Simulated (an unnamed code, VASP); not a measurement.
One calculation of CdS, two programs

The input INCAR:

```
SYSTEM = CdS
ALGO     = Normal         ! electronic algorithm
EDIFF    = 1E-6           ! SCF threshold, eV
ENCUT    = 520            ! plane-wave cutoff, eV
GGA      = PE             ! functional
ISIF     = 2              ! what is computed and relaxed
ISMEAR   = 0              ! smearing method
LASPH    = .True.         ! aspherical terms in the spheres
LCHARG   = .True.         ! write CHGCAR
LELF     = .True.         ! ELF
LREAL    = .False.        ! projectors in reciprocal space
LVHAR    = .True.       
LWAVE    = .False.        ! write WAVECAR
NBANDS   = 26             ! bands
NELM     = 100            ! most SCF steps
PREC     = Accurate       ! precision mode
SIGMA    = 0.01           ! smearing width, eV
```

Contents of KPOINTS:

```
k-points
0
Gamma
  6 6 4
  0 0 0
```

File POSCAR:

```
CdS
1.0
    4.5194197782      0.0000000000      0.0000000000
   -2.2597098891      3.9139323383      0.0000000000
    0.0000000000      0.0000000000      5.9451604170
Cd S
2 2
Direct
    0.3333333333      0.6666666667      0.2500000000
    0.6666666667      0.3333333333      0.7500000000
    0.6666666667      0.3333333333      0.2500000000
    0.3333333333      0.6666666667      0.7500000000
```

Input for the unnamed code:

```yaml
crystal:
  lattice:
    - [4.5194197782, 0.0, 0.0]
    - [-2.2597098891, 3.9139323383, 0.0]
    - [0.0, 0.0, 5.945160417]
  atoms:
    - { symbol: Cd, position: [0.3333333333, 0.6666666667, 0.25] }
    - { symbol: Cd, position: [0.6666666667, 0.3333333333, 0.75] }
    - { symbol: S, position: [0.6666666667, 0.3333333333, 0.25] }
    - { symbol: S, position: [0.3333333333, 0.6666666667, 0.75] }
kpoints:
  mp_grid: { grid: [6, 6, 4] }
hamiltonian:
  xc: pbe
scf:
  occupations: { method: fixed }
  n_extra_bands: 5
output:
  forces: true
  stress: true
  eigenvalues: true
```

Alike in both runs: task single point; functional PBE; k mesh 6 × 6 × 4; no spin polarisation.

|  | VASP | unnamed code |
| --- | --- | --- |
| version | VASP 6.6.1 | unnamed code |
| potentials or method | VASP PAW PBE potentials, release 64 (Cd, S) | plane waves, PAW |
| plane-wave cutoff (eV) | 520 | 420 |
| occupations | gaussian, width 0.01 eV | fixed |
| valence electrons in the cell | 36 | 52 |

The unnamed code gave:

```
gap on the k mesh at the Fermi level (eV)                     : 0.83
pressure (GPa)                                                : -2.9
traceless stress, the component that is largest in VASP (GPa) : 0.59
```

Question: Which values does VASP return?

Answer: gap on the k mesh at the Fermi level (eV): 0.82; pressure (GPa): -2.7; traceless stress, the component that is largest in VASP (GPa): 0.51.

VASP's potentials hold 36 valence electrons a cell and the unnamed code's 52, so a difference there can come from the potentials and not from the codes.

Time and hardware:

- unnamed code: 2 s of wall time on 2 threads of an Arm Neoverse V1, started by `dft run input.yaml --threads 2 --pin off --max-ram 2764MiB --backend cpu --events-out ev --progress --plain --runs-dir out`.

Each time is that of a single run on a host shared with other jobs, which can slow it. A time includes anything else that the run computed. The unnamed code was a development build. These times show the scale of the cost.
